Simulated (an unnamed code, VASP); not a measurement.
## NbTe4Mo in VASP and in the unnamed code

```
CELL_PARAMETERS angstrom
1.80979 -3.13795 -0.01173
-5.41912 -3.13180 -0.00128
0.02089 -0.04565 -14.89515
ATOMIC_POSITIONS crystal
Nb 0.99746 0.00032 0.00025
Nb 0.49728 0.50069 0.00025
Te 0.99912 0.99918 0.61964
Te 0.49919 0.49914 0.61961
Te 0.49404 0.83387 0.12598
Te 0.99410 0.33390 0.12590
Te 0.00583 0.99940 0.37989
Te 0.50584 0.49944 0.37987
Te 0.50094 0.83429 0.87451
Te 0.00097 0.33420 0.87458
Mo 0.50261 0.83280 0.49976
Mo 0.00260 0.33279 0.49975
```

Change from the starting cell: cell x2, atoms moved at random (sigma 0.1 Å) and cell strained at random (1.5 %), then relaxed without symmetry.

Alike in both runs: functional PBE; k mesh 6 × 4 × 2; occupations gaussian, width 0.2 eV; no spin polarisation.

The unnamed code relaxed the structure, and its values are those at the end. VASP's run is a single point on that final structure, the one shown.

```csv
,VASP,unnamed code
version,VASP 6.6.1,unnamed code
potentials or method,"VASP PAW PBE potentials, release 64 (Nb_sv, Te, Mo_sv)","scalar-relativistic, plane waves, PAW"
plane-wave cutoff (eV),520,420
valence electrons in the cell,102,182
```

```csv
,VASP,unnamed code,unnamed code less VASP
gap on the k mesh at the Fermi level (eV),none,none,-
pressure (GPa),0.0,0.0,+0.05
rms of the force components (eV/Å),0.009,0.005,-0.0044
```

A gap of «none» marks a metal or a gap that the smearing closes. VASP's potentials hold 102 valence electrons a cell and the unnamed code's 182, so a difference there can come from the potentials and not from the codes.

Neither program's run includes spin-orbit coupling.

Cost of the runs:

- unnamed code: 142 s of wall time on 4 threads of an Intel Xeon Platinum 8259CL (Skylake/Cascade Lake), started by `dft run input.yaml --threads 4 --pin off --max-ram 8192MiB --backend cpu --events-out ev --progress --plain --runs-dir out`.

Each run was timed once on a shared host, so it is rough. The unnamed code's time covers its whole relaxation, of 5 steps. The unnamed code was a development build. These times show the scale of the cost.
